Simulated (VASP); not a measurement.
# Cu (Cmcm) in VASP: further runs

The runs below take Cu through single point, relaxation of cell and atoms, with PBEsol.

Everything below comes from runs of VASP 6.6.1. Logs are shortened: lines on timing, memory, paths and dates and some standing lists are left out, and cuts for length are marked.

### Step 1. The cell of the first run

Symmetry: Cmcm, No. 63, orthorhombic system. Conventional cell: a = 2.432 Å, b = 7.893 Å, c = 2.475 Å, α = 90.00°, β = 90.00°, γ = 90.00°. Cu (site symmetry m2m) has 10 Cu at 2.43 to 2.52 Å within 3.2 Å.

### Step 2. Single point, PBEsol

The input, INCAR:

```
ALGO = Normal
EDIFF = 1E-7
ENCUT = 520
GGA = PS
ISIF = 2
ISMEAR = -1
LASPH = T
LCHARG = F
LREAL = F
LWAVE = F
NBANDS = 18
NELM = 60
PREC = Accurate
SIGMA = 0.05
```

The input, KPOINTS:

```
k-points
0
Gamma
  11 11 11
```

The input, POSCAR:

```
Cu
1.0
    1.2158375767     -3.9463733300      0.0000000000
    1.2158375767      3.9463733300      0.0000000000
    0.0000000000      0.0000000000      2.4745760820
Cu
2
Direct
    0.8661007501      0.1338992499      0.7500000000
    0.1338992499      0.8661007501      0.2500000000
```

Potentials or basis: VASP PAW PBE potentials, release 64 (Cu).

Command:

```
> cat potpaw_PBE.64/Cu/POTCAR > POTCAR
> mpirun -np 1 vasp_std > vasp.out
```

OUTCAR:

```text
EDIFF = 1E-7
   ENCUT = 520
   GGA = PS
   ISIF = 2
   ISMEAR = -1
   LASPH = T
   LREAL = F
   NELM = 60
   PREC = Accurate

 ion  position               nearest neighbor table
   1  0.866  0.134  0.750-   2 2.45   2 2.45   2 2.52   2 2.52   2 2.52   2 2.52
   2  0.134  0.866  0.250-   1 2.45   1 2.45   1 2.52   1 2.52   1 2.52   1 2.52

  LATTYP: Found a base centered orthorhombic cell.
 ALAT       =     2.4316751534
 B/A-ratio  =     3.2458063524
 C/A-ratio  =     1.0176425410

  Lattice vectors:

 A1 = (   1.2158375767,  -3.9463733300,   0.0000000000)
 A2 = (   1.2158375767,   3.9463733300,   0.0000000000)
 A3 = (   0.0000000000,   0.0000000000,   2.4745760820)

Analysis of symmetry for initial positions (statically):
=====================================================================
 Subroutine PRICEL returns:
 Original cell was already a primitive cell.

 Routine SETGRP: Setting up the symmetry group for a
 base centered orthorhombic supercell.

 Subroutine GETGRP returns: Found  8 space group operations
 (whereof  4 operations were pure point group operations)
 out of a pool of  8 trial point group operations.

The static configuration has the point symmetry C_2h.
 The point group associated with its full space group is D_2h.

Analysis of symmetry for dynamics (positions and initial velocities):
=====================================================================
 Subroutine PRICEL returns:
 Original cell was already a primitive cell.

 Routine SETGRP: Setting up the symmetry group for a
 base centered orthorhombic supercell.

 Subroutine GETGRP returns: Found  8 space group operations
 (whereof  4 operations were pure point group operations)
 out of a pool of  8 trial point group operations.

The dynamic configuration has the point symmetry C_2h.
 The point group associated with its full space group is D_2h.

 Subroutine INISYM returns: Found  8 space group operations
 (whereof  4 operations are pure point group operations),
 and found     1 'primitive' translations

----------------------------------------------------------------------------------------

                                     Primitive cell

  volume of cell :      23.7468

  direct lattice vectors                    reciprocal lattice vectors
     1.215837577 -3.946373330  0.000000000     0.411239140 -0.126698606  0.000000000
     1.215837577  3.946373330  0.000000000     0.411239140  0.126698606  0.000000000
     0.000000000  0.000000000  2.474576082     0.000000000  0.000000000  0.404109620

  length of vectors
     4.129421687  4.129421687  2.474576082     0.430314034  0.430314034  0.404109620

  position of ions in fractional coordinates (direct lattice)
     0.866100750  0.133899250  0.750000000
     0.133899250  0.866100750  0.250000000

  ion indices of the primitive-cell ions
   primitive index   ion index
                 1           1
                 2           2

----------------------------------------------------------------------------------------

 KPOINTS: k-points

Automatic generation of k-mesh.
 Grid dimensions read from file:
 generate k-points for:   11   11   11

 Generating k-lattice:

  Cartesian coordinates                     Fractional coordinates (reciprocal lattice)
     0.037385376 -0.011518055  0.000000000     0.090909091  0.000000000  0.000000000
     0.037385376  0.011518055  0.000000000     0.000000000  0.090909091  0.000000000
     0.000000000  0.000000000  0.036737238     0.000000000  0.000000000  0.090909091

  Length of vectors
     0.039119458  0.039119458  0.036737238

  Shift w.r.t. Gamma in fractional coordinates (k-lattice)
     0.000000000  0.000000000  0.000000000

 Subroutine IBZKPT returns following result:
 ===========================================

 Found    216 irreducible k-points:

 Following reciprocal coordinates:
            Coordinates               Weight
  0.000000  0.000000  0.000000      1.000000
  0.090909  0.000000  0.000000      4.000000
  0.181818  0.000000  0.000000      4.000000
  0.272727  0.000000  0.000000      4.000000
  0.363636  0.000000  0.000000      4.000000
  0.454545  0.000000  0.000000      4.000000
[... 16 lines left out ...]
 -0.272727  0.181818  0.000000      4.000000
 -0.181818  0.181818  0.000000      2.000000
 [... further k-points ...]
   k-points           NKPTS =    216   k-points in BZ     NKDIM =    216   number of bands    NBANDS=     18
   number of dos      NEDOS =    301   number of ions     NIONS =      2
   total plane-waves  NPLWV =  18432
   dimension x,y,z NGX =    32 NGY =   32 NGZ =   18
   dimension x,y,z NGXF=    64 NGYF=   64 NGZF=   36
   ions per type =               2
   NGX,Y,Z   is equivalent  to a cutoff of  12.88, 12.88, 12.09 a.u.
   NGXF,Y,Z  is equivalent  to a cutoff of  25.77, 25.77, 24.19 a.u.
 SYSTEM =  unknown system
   PREC   = accura    normal or accurate (medium, high low for compatibility)
   ISTART =      0    job   : 0-new  1-cont  2-samecut
   ICHARG =      2    charge: 1-file 2-atom 10-const
   ISPIN  =      1    spin polarized calculation?
   LNONCOLLINEAR =      F non collinear calculations
   LSORBIT =      F    spin-orbit coupling
   LASPH  =      T    aspherical Exc in radial PAW
   ENCUT  =  520.0 eV  38.22 Ry    6.18 a.u.   7.68  7.68  4.60*2*pi/ulx,y,z
   NELM   =     60;   NELMIN=  2; NELMDL= -5     # of ELM steps
   EDIFF  = 0.1E-06   stopping-criterion for ELM
   LREAL  =      F    real-space projection
   EDIFFG = 0.1E-05   stopping-criterion for IOM
   NSW    =      0    number of steps for IOM
   IBRION =     -1    ionic relax: 0-MD 1-quasi-New 2-CG
   NFREE  =      0    steps in history (QN), initial steepest desc. (CG)
   ISIF   =      2    stress and relaxation
   ISYM   =      2    0-nonsym 1-usesym 2-fastsym
   POTIM  = 0.5000    time-step for ionic-motion
   TEBEG  =    0.0;   TEEND  =   0.0 temperature during run
   PSTRESS=    0.0 pullay stress
   NELECT =      22.0000    total number of electrons
   NUPDOWN=      -1.0000    fix difference up-down
   EMIN   =  10.00;   EMAX   =-10.00  energy-range for DOS
   EFERMI =   0.00;   METHOD = LEGACY
   ISMEAR =    -1;   SIGMA  =   0.05  broadening in eV -4-tet -1-fermi 0-gaus
   EFERMI_NEDOS =   21; number of points for ismear=-14 and -15
   IALGO  =     38    algorithm
   IMIX   =      4    mixing-type and parameters
     AMIX     =   0.40;   BMIX     =  1.00
     AMIX_MAG =   1.60;   BMIX_MAG =  1.00
  volume/ion in A,a.u.               =      11.87        80.13
  Fermi-wavevector in a.u.,A,eV,Ry     =   1.595931  3.015873 34.653997  2.546997
  Thomas-Fermi vector in A             =   2.693773
   LORBIT       =      0    0 simple, 1 ext, 2 COOP (PROOUT), +10 PAW based schemes
   GGA     = PS    functional components
   LHFCALC =     F    Hartree Fock is set to
   AEXX    =    0.0000 exact exchange contribution
   IVDW    =     0    specifies the selected vdW correction
   LEPSILON=     F    determine dielectric tensor
   LRPA    =     F    only Hartree local field effects (RPA)
 non-spin polarized calculation
  energy-cutoff  :      520.00
  volume of cell :       23.75
 maximum number of plane-waves:       662
   NGX = 15   NGY = 15   NGZ =  9

 number of electron      21.9999986 magnetization

 Free energy of the ion-electron system (eV)
  ---------------------------------------------------
  ext. energy  EPLUGINS =         0.00000000
  ---------------------------------------------------
  free energy    TOTEN  =        -8.30668876 eV

  energy without entropy =       -8.30262268  energy(sigma->0) =       -8.30465572

 E-fermi :   7.3447     XC(G=0): -12.8421

 val. band max:        7.3298002026   @ k =  -0.3636   0.3636   0.3636
 cond. band min:       7.3789998788   @ k =   0.4545   0.0909   0.1818
 fundamental gap:      0.0491996762
 Fermi energy:         7.3446547701

 k-point     1 :       0.0000    0.0000    0.0000
  band No.  band energies     occupation
      1      -2.0203      2.00000
      2       2.3131      2.00000
      3       3.0838      2.00000
      4       3.5770      2.00000
      5       4.2592      2.00000
      6       4.5786      2.00000
[... 10 lines left out ...]
     17      26.9046      0.00000
     18      28.9513      0.00000

 k-point     2 :       0.0909    0.0000    0.0000
  band No.  band energies     occupation
      1      -1.7807      2.00000
      2       2.4023      2.00000
      3       3.1733      2.00000
      4       3.6599      2.00000
      5       4.2868      2.00000
      6       4.5649      2.00000
[... 10 lines left out ...]
     17      27.5274      0.00000
     18      30.7656      0.00000

 k-point     3 :       0.1818    0.0000    0.0000
  band No.  band energies     occupation
      1      -1.0824      2.00000
      2       2.6184      2.00000
      3       3.4051      2.00000
      4       3.8525      2.00000
      5       4.2550      2.00000
      6       4.3586      2.00000
[... 10 lines left out ...]
     17      27.8520      0.00000
     18      31.2232      0.00000

 k-point     4 :       0.2727    0.0000    0.0000
  band No.  band energies     occupation
      1      -0.0045      2.00000
      2       2.8287      2.00000
      3       3.5865      2.00000
      4       3.6660      2.00000
      5       4.3233      2.00000
      6       4.4417      2.00000
[... 375 lines left out ...]
      4       3.8914      2.00000
      5       4.0001      2.00000
      6       4.5363      2.00000
[... 10 lines left out ...]
     17      28.1299      0.00000
     18      28.9087      0.00000

 k-point    23 :      -0.2727    0.1818    0.0000
  band No.  band energies     occupation
      1      -1.2904      2.00000
      2       2.2337      2.00000
      3       3.0579      2.00000
      4       3.7315      2.00000
      5       4.2945      2.00000
      6       4.4469      2.00000
[... 10 lines left out ...]
     17      27.7731      0.00000
     18      29.3288      0.00000

 k-point    24 :      -0.1818    0.1818    0.0000
  band No.  band energies     occupation
      1      -1.6881      2.00000
      2       2.2097      2.00000
      3       3.0082      2.00000
      4       3.6290      2.00000
      5       4.3710      2.00000
      6       4.4507      2.00000
[... 10 lines left out ...]
     17      28.6904      0.00000
     18      28.7709      0.00000

 [... further k-points ...]
[... 5 lines left out ...]
  --------------------------------------------------------------------------------------
  -------------------------------------------------------------------------------------
  Total        0.0884744      0.1123957      0.1130338      0.0000000      0.0000000      0.0000000
  in kB        5.9693026      7.5832536      7.6263082      0.0000000      0.0000000      0.0000000
  external PRESSURE =       7.0596215 kB  Pullay stress =       0.0000000 kB

 VOLUME and BASIS-vectors are now :
 -----------------------------------------------------------------------------
  energy-cutoff  :      520.00
  volume of cell :       23.75
      direct lattice vectors                 reciprocal lattice vectors
     1.215837577 -3.946373330  0.000000000     0.411239140 -0.126698606  0.000000000
     1.215837577  3.946373330  0.000000000     0.411239140  0.126698606  0.000000000
     0.000000000  0.000000000  2.474576082     0.000000000  0.000000000  0.404109620

 POSITION                                       TOTAL-FORCE (eV/Angst)
 -----------------------------------------------------------------------------------
      1.21584     -2.88954      1.85593         0.000000     -0.005209     -0.000000
      1.21584      2.88954      0.61864         0.000000      0.005209      0.000000
 -----------------------------------------------------------------------------------
    total drift:                                0.000000      0.000000      0.000000

  FREE ENERGIE OF THE ION-ELECTRON SYSTEM (eV)
  ---------------------------------------------------
  free  energy   TOTEN  =        -8.3066887597 eV

  energy  without entropy=       -8.3026226816  energy(sigma->0) =       -8.30465572
```

It took 2.1 min on 1 thread of Intel Xeon 8259CL, shared host; peak memory 0.21 GiB.

What came out:

* Free energy: -8.3067 eV
* Pressure: 0.7 GPa
* Largest force: 0.005 eV/Å
* Band gap on the k mesh: zero (bands 11 and 12 overlap by 5.41 eV)

Forces in eV/Å, atoms in the order of the input:
```
Cu   0.000 -0.005  0.000
Cu   0.000  0.005  0.000
```

Stress tensor (GPa, compression positive):
```
0.60 0.00 0.00
0.00 0.76 0.00
0.00 0.00 0.76
```

Levels at points of the mesh, in eV from the Fermi level:
```csv
k point,band 7,band 8,band 9,band 10,band 11,band 12,band 13,band 14,band 15,band 16
"(0.00, 0.00, 0.00)",-2.36,-2.05,-1.85,-1.71,-1.45,-0.05,4.93,14.64,18.44,19.32
```

Caveat: the PAW data sets were made with another functional, which shifts forces and pressure a little.

### Step 3. Relaxation of cell and atoms, PBEsol, target pressure 10 GPa, at which the enthalpy is minimised

This run uses another cell than the first one, of 11.99 Å³/atom.

The input, INCAR:

```
SYSTEM = Cu
ALGO     = Normal         ! electronic algorithm
EDIFF    = 1E-6           ! SCF threshold, eV
EDIFFG   = -0.01          ! ionic threshold
ENCUT    = 600            ! plane-wave cutoff, eV
GGA      = PS             ! functional
IBRION   = 2              ! ionic algorithm
ISIF     = 3              ! what is computed and relaxed
ISMEAR   = -1             ! smearing method
LASPH    = .TRUE.         ! aspherical terms in the spheres
LCHARG   = .FALSE.        ! write CHGCAR
LREAL    = .FALSE.        ! projectors in reciprocal space
LWAVE    = .FALSE.        ! write WAVECAR
NELM     = 100            ! most SCF steps
NSW      = 80             ! ionic steps
PREC     = Accurate       ! precision mode
PSTRESS  = 100.0        
SIGMA    = 0.05           ! smearing width, eV
```

The input, KPOINTS:

```
k-points
0
G
  11 11 11
  0 0 0
```

The input, POSCAR:

```
Cu
1.0
    1.2184636900     -3.9763780104      0.0000000000
    1.2184636900      3.9763780104      0.0000000000
    0.0000000000      0.0000000000      2.4754955235
Cu
2
Direct
    0.8661333500      0.1338666500      0.7500000000
    0.1338666500      0.8661333500      0.2500000000
```

Potentials or basis: VASP PAW PBE potentials, release 64 (Cu).

Command:

```
> cat potpaw_PBE.64/Cu/POTCAR > POTCAR
> mpirun -np 1 vasp_std > vasp.out
```

Wall time 11 min (1 thread of Intel Xeon 8259CL, shared host); peak memory 0.24 GiB.

Results (log left out):

| Quantity | Value |
| --- | --- |
| Free energy | -8.2672 eV |
| Relaxed volume | 11.25 Å³/atom |
| Relaxed cell | a = 4.063 Å, b = 4.063 Å, c = 2.432 Å, α = 90.00°, β = 90.00°, γ = 145.92° |
| Space group after relaxing (to 0.1 Å) | Cmcm (No. 63) |
| Energy change on relaxing (the run minimises the enthalpy) | +19.7 meV/atom |
| Ionic steps | 8 |
| Pressure after relaxing | 10.0 GPa |
| Band gap on the k mesh | zero (bands 11 and 12 overlap by 5.59 eV) |

The path:
```tsv
step	energy change (eV)	largest force (eV/Å)	pressure (GPa)	volume (Å³)
1	0.0000	0.0009	-0.78	23.99
2	0.1599	0.1765	22.53	21.29
3	0.0385	0.0857	9.96	22.52
4	0.0403	0.0877	10.17	22.49
5	0.0406	0.0159	10.20	22.47
6	0.0407	0.0013	10.23	22.47
7	0.0376	0.0032	9.76	22.52
8	0.0394	0.0003	10.01	22.49
```

Final structure:
```yaml
crystal:
  lattice:
    - [1.19062, -3.88483, 0.00000]
    - [1.19062, 3.88483, 0.00000]
    - [0.00000, 0.00000, 2.43156]
  atoms:
    - { symbol: Cu, position: [0.86673, 0.13327, 0.75000] }
    - { symbol: Cu, position: [0.13327, 0.86673, 0.25000] }
```

Levels at points of the mesh, in eV from the Fermi level:
| k point | band 9 | band 10 | band 11 | band 12 | band 13 | band 14 |
| --- | --- | --- | --- | --- | --- | --- |
| (0.00, 0.00, 0.00) | -1.90 | -1.76 | -1.48 | -0.21 | 5.20 | 15.11 |

Caveat: the cell is relaxed towards a set pressure, so the run minimises the enthalpy, not the energy; the PAW data sets were made with another functional, which shifts forces and pressure a little.

The gap in the log of VASP goes by the Fermi energy; the results here count the filled bands.